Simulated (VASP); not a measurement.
# B2Br in VASP: single point with PBE

Aim: the single point of B2Br with PBE.

All numbers are computed with VASP 6.6.1; they aren't measurements. Logs are shortened: lines on timing, memory, paths and dates and some standing lists are left out, and cuts for length are marked.

### Step 1. The cell of the first run

The typed cell holds 3 atoms: a = 3.530 Å, b = 3.530 Å, c = 3.804 Å, α = 90.00°, β = 90.00°, γ = 120.00°.

### Step 2. Single point, PBE

INCAR reads:

```
PREC = Accurate
ENCUT = 500
EDIFF = 1E-6
ISMEAR = 0
SIGMA = 0.02
LREAL = F
LASPH = T
NELM = 120
ALGO = Normal
ISIF = 2
LWAVE = F
LCHARG = F
GGA = PE
NBANDS = 14
GGA_COMPAT = F
```

KPOINTS reads:

```
Automatic mesh
0
Gamma
  11 11 9
```

POSCAR reads:

```
B2Br
1.0
    3.5301210000      0.0000000000      0.0000000000
   -1.7650600000      3.0571740000      0.0000000000
    0.0000000000      0.0000000000      3.8044920000
B Br
2 1
Direct
    0.3333000000      0.6667000000      0.5000000000
    0.6666000000      0.3333000000      0.5000000000
    0.0000000000      0.0000000000      0.0000000000
```

Potentials or basis: VASP PAW PBE potentials, release 64 (B, Br).

The run is started by

```
$ cat potpaw_PBE.64/B/POTCAR potpaw_PBE.64/Br/POTCAR > POTCAR
$ mpirun -np 1 vasp_std > vasp.out
```

OUTCAR:

```text
PREC = Accurate
   ENCUT = 500
   EDIFF = 1E-6
   ISMEAR = 0
   LREAL = F
   LASPH = T
   NELM = 120
   ISIF = 2
   GGA = PE

 ion  position               nearest neighbor table
   1  0.333  0.667  0.500-   2 2.04   2 2.04   2 2.04
   2  0.667  0.333  0.500-   1 2.04   1 2.04   1 2.04
   3  0.000  0.000  0.000-

  LATTYP: Found a hexagonal cell.
 ALAT       =     3.5301210000
 C/A-ratio  =     1.0777228316

  Lattice vectors:

 A1 = (   3.5301210000,   0.0000000000,   0.0000000000)
 A2 = (  -1.7650600000,   3.0571740000,   0.0000000000)
 A3 = (   0.0000000000,   0.0000000000,   3.8044920000)

Analysis of symmetry for initial positions (statically):
=====================================================================
 Subroutine PRICEL returns:
 Original cell was already a primitive cell.

 Routine SETGRP: Setting up the symmetry group for a
 hexagonal supercell.

 Subroutine GETGRP returns: Found  4 space group operations
 (whereof  4 operations were pure point group operations)
 out of a pool of 24 trial point group operations.

The static configuration has the point symmetry C_2v.

Analysis of symmetry for dynamics (positions and initial velocities):
=====================================================================
 Subroutine PRICEL returns:
 Original cell was already a primitive cell.

 Routine SETGRP: Setting up the symmetry group for a
 hexagonal supercell.

 Subroutine GETGRP returns: Found  4 space group operations
 (whereof  4 operations were pure point group operations)
 out of a pool of 24 trial point group operations.

The dynamic configuration has the point symmetry C_2v.

 Subroutine INISYM returns: Found  4 space group operations
 (whereof  4 operations are pure point group operations),
 and found     1 'primitive' translations

----------------------------------------------------------------------------------------

                                     Primitive cell

  volume of cell :      41.0588

  direct lattice vectors                    reciprocal lattice vectors
     3.530121000  0.000000000  0.000000000     0.283276409  0.163549689  0.000000000
    -1.765060000  3.057174000  0.000000000     0.000000000  0.327099472  0.000000000
     0.000000000  0.000000000  3.804492000     0.000000000  0.000000000  0.262847182

  length of vectors
     3.530121000  3.530120348  3.804492000     0.327099411  0.327099472  0.262847182

  position of ions in fractional coordinates (direct lattice)
     0.333300000  0.666700000  0.500000000
     0.666600000  0.333300000  0.500000000
     0.000000000  0.000000000  0.000000000

  ion indices of the primitive-cell ions
   primitive index   ion index
                 1           1
                 2           2
                 3           3

----------------------------------------------------------------------------------------

 KPOINTS: Automatic mesh

Automatic generation of k-mesh.
 Grid dimensions read from file:
 generate k-points for:   11   11    9

 Generating k-lattice:

  Cartesian coordinates                     Fractional coordinates (reciprocal lattice)
     0.025752401  0.014868154  0.000000000     0.090909091  0.000000000  0.000000000
     0.000000000  0.029736316  0.000000000     0.000000000  0.090909091  0.000000000
     0.000000000  0.000000000  0.029205242     0.000000000  0.000000000  0.111111111

  Length of vectors
     0.029736310  0.029736316  0.029205242

  Shift w.r.t. Gamma in fractional coordinates (k-lattice)
     0.000000000  0.000000000  0.000000000

 Subroutine IBZKPT returns following result:
 ===========================================

 Found    180 irreducible k-points:

 Following reciprocal coordinates:
            Coordinates               Weight
  0.000000  0.000000  0.000000      1.000000
  0.090909  0.000000  0.000000      4.000000
  0.000000  0.090909  0.000000      2.000000
  0.181818  0.000000  0.000000      4.000000
  0.000000  0.181818  0.000000      2.000000
  0.272727  0.000000  0.000000      4.000000
[... 16 lines left out ...]
  0.454545  0.090909  0.000000      4.000000
 -0.090909 -0.454545  0.000000      2.000000
 [... further k-points ...]
   k-points           NKPTS =    180   k-points in BZ     NKDIM =    180   number of bands    NBANDS=     14
   number of dos      NEDOS =    301   number of ions     NIONS =      3
   total plane-waves  NPLWV =  21952
   dimension x,y,z NGX =    28 NGY =   28 NGZ =   28
   dimension x,y,z NGXF=    56 NGYF=   56 NGZF=   56
   ions per type =               2   1
   NGX,Y,Z   is equivalent  to a cutoff of  13.19, 13.19, 12.24 a.u.
   NGXF,Y,Z  is equivalent  to a cutoff of  26.37, 26.37, 24.47 a.u.
 SYSTEM =  unknown system
   PREC   = accura    normal or accurate (medium, high low for compatibility)
   ISTART =      0    job   : 0-new  1-cont  2-samecut
   ICHARG =      2    charge: 1-file 2-atom 10-const
   ISPIN  =      1    spin polarized calculation?
   LNONCOLLINEAR =      F non collinear calculations
   LSORBIT =      F    spin-orbit coupling
   LASPH  =      T    aspherical Exc in radial PAW
   ENCUT  =  500.0 eV  36.75 Ry    6.06 a.u.   6.44  6.44  6.94*2*pi/ulx,y,z
   NELM   =    120;   NELMIN=  2; NELMDL= -5     # of ELM steps
   EDIFF  = 0.1E-05   stopping-criterion for ELM
   LREAL  =      F    real-space projection
   EDIFFG = 0.1E-04   stopping-criterion for IOM
   NSW    =      0    number of steps for IOM
   IBRION =     -1    ionic relax: 0-MD 1-quasi-New 2-CG
   NFREE  =      0    steps in history (QN), initial steepest desc. (CG)
   ISIF   =      2    stress and relaxation
   ISYM   =      2    0-nonsym 1-usesym 2-fastsym
   POTIM  = 0.5000    time-step for ionic-motion
   TEBEG  =    0.0;   TEEND  =   0.0 temperature during run
   PSTRESS=    0.0 pullay stress
   NELECT =      13.0000    total number of electrons
   NUPDOWN=      -1.0000    fix difference up-down
   EMIN   =  10.00;   EMAX   =-10.00  energy-range for DOS
   EFERMI =   0.00;   METHOD = LEGACY
   ISMEAR =     0;   SIGMA  =   0.02  broadening in eV -4-tet -1-fermi 0-gaus
   EFERMI_NEDOS =   21; number of points for ismear=-14 and -15
   IALGO  =     38    algorithm
   IMIX   =      4    mixing-type and parameters
     AMIX     =   0.40;   BMIX     =  1.00
     AMIX_MAG =   1.60;   BMIX_MAG =  1.00
  volume/ion in A,a.u.               =      13.69        92.36
  Fermi-wavevector in a.u.,A,eV,Ry     =   1.115802  2.108560 16.939446  1.245014
  Thomas-Fermi vector in A             =   2.252410
   LORBIT       =      0    0 simple, 1 ext, 2 COOP (PROOUT), +10 PAW based schemes
   GGA     = PE    functional components
   LHFCALC =     F    Hartree Fock is set to
   AEXX    =    0.0000 exact exchange contribution
   IVDW    =     0    specifies the selected vdW correction
   LEPSILON=     F    determine dielectric tensor
   LRPA    =     F    only Hartree local field effects (RPA)
 non-spin polarized calculation
 Gauss-broadening in eV      SIGMA  =   0.02
  energy-cutoff  :      500.00
  volume of cell :       41.06
 maximum number of plane-waves:      1058
 NGX is ok and might be reduce to    28

 number of electron      13.0000001 magnetization

 Free energy of the ion-electron system (eV)
  ---------------------------------------------------
  ext. energy  EPLUGINS =         0.00000000
  ---------------------------------------------------
  free energy    TOTEN  =       -10.69890499 eV

  energy without entropy =      -10.69840955  energy(sigma->0) =      -10.69865727

 E-fermi :   4.5415     XC(G=0): -10.5513

 val. band max:        4.5410571145   @ k =  -0.1818   0.4545   0.0000
 cond. band min:       4.5567564919   @ k =  -0.2727  -0.3636   0.2222
 fundamental gap:      0.0156993774
 Fermi energy:         4.5414692540

 k-point     1 :       0.0000    0.0000    0.0000
  band No.  band energies     occupation
      1     -12.2134      2.00000
      2      -2.9384      2.00000
      3      -0.6162      2.00000
      4       2.2148      2.00000
      5       2.2152      2.00000
      6       4.1678      2.00000
      7       4.1697      2.00000
      8       8.1753      0.00000
      9       8.3598      0.00000
     10       9.8930      0.00000
     11      11.3166      0.00000
     12      11.5592      0.00000
     13      11.5618      0.00000
     14      16.5891      0.00000

 k-point     2 :       0.0909    0.0000    0.0000
  band No.  band energies     occupation
      1     -12.1458      2.00000
      2      -2.9843      2.00000
      3      -0.5122      2.00000
      4       1.7725      2.00000
      5       1.9096      2.00000
      6       4.0329      2.00000
      7       4.4597      2.00000
      8       8.1377      0.00000
      9       8.6007      0.00000
     10      10.1879      0.00000
     11      11.0393      0.00000
     12      11.5401      0.00000
     13      11.6471      0.00000
     14      16.4679      0.00000

 k-point     3 :       0.0000    0.0909    0.0000
  band No.  band energies     occupation
      1     -12.1458      2.00000
      2      -2.9843      2.00000
      3      -0.5122      2.00000
      4       1.7724      2.00000
      5       1.9095      2.00000
      6       4.0319      2.00000
      7       4.4609      2.00000
      8       8.1378      0.00000
      9       8.6004      0.00000
     10      10.1880      0.00000
     11      11.0392      0.00000
     12      11.5421      0.00000
     13      11.6452      0.00000
     14      16.4677      0.00000
[... 324 lines left out ...]
 k-point    23 :       0.4545    0.0909    0.0000
  band No.  band energies     occupation
      1     -11.1452      2.00000
      2      -4.3289      2.00000
      3      -1.0870      2.00000
      4       0.8639      2.00000
      5       1.4508      2.00000
      6       3.2146      2.00000
      7       4.9362      0.00000
      8       5.2211      0.00000
      9       7.7345      0.00000
     10       8.3023      0.00000
     11      13.6750      0.00000
     12      15.1548      0.00000
     13      15.7838      0.00000
     14      15.9622      0.00000

 k-point    24 :      -0.0909   -0.4545    0.0000
  band No.  band energies     occupation
      1     -11.1452      2.00000
      2      -4.3284      2.00000
      3      -1.0877      2.00000
      4       0.8635      2.00000
      5       1.4506      2.00000
      6       3.2148      2.00000
      7       4.9370      0.00000
      8       5.2217      0.00000
      9       7.7349      0.00000
     10       8.3016      0.00000
     11      13.6754      0.00000
     12      15.1544      0.00000
     13      15.7843      0.00000
     14      15.9621      0.00000

 [... further k-points ...]

------------------------ aborting loop because EDIFF is reached ----------------------------------------

  FORCE on cell =-STRESS in cart. coord.  units (eV):
  Direction    XX          YY          ZZ          XY          YZ          ZX
  --------------------------------------------------------------------------------------
  -------------------------------------------------------------------------------------
  Total       -4.9653697     -4.9662536      4.0733413     -0.0000008      0.0000000      0.0000000
  in kB     -193.7562632   -193.7907526    158.9479585     -0.0000317      0.0000000      0.0000000
  external PRESSURE =     -76.1996858 kB  Pullay stress =       0.0000000 kB

 VOLUME and BASIS-vectors are now :
 -----------------------------------------------------------------------------
  energy-cutoff  :      500.00
  volume of cell :       41.06
      direct lattice vectors                 reciprocal lattice vectors
     3.530121000  0.000000000  0.000000000     0.283276409  0.163549689  0.000000000
    -1.765060000  3.057174000  0.000000000     0.000000000  0.327099472  0.000000000
     0.000000000  0.000000000  3.804492000     0.000000000  0.000000000  0.262847182

 POSITION                                       TOTAL-FORCE (eV/Angst)
 -----------------------------------------------------------------------------------
     -0.00018      2.03822      1.90225        -0.000140      0.000087      0.000000
      1.76488      1.01896      1.90225        -0.000140     -0.000087      0.000000
      0.00000      0.00000      0.00000         0.000279     -0.000000      0.000000
 -----------------------------------------------------------------------------------
    total drift:                                0.000001      0.000000      0.000000

  FREE ENERGIE OF THE ION-ELECTRON SYSTEM (eV)
  ---------------------------------------------------
  free  energy   TOTEN  =       -10.6989049936 eV

  energy  without entropy=      -10.6984095527  energy(sigma->0) =      -10.69865727
```

Run time: 1.8 min. Hardware: 1 thread of Intel Xeon (Emerald Rapids), shared host; peak memory 0.22 GiB.

Results:

```yaml
Free_energy: -10.6989 eV
Pressure: -7.6 GPa
Band_gap_on_the_k_mesh: zero (an odd number of electrons rules out a gap without spin polarisation)
```

Caveat: the stress differs along the axes, from -19 to 16 GPa; an odd number of electrons without spin polarisation forces a metal; a magnetic or distorted state may lie lower.
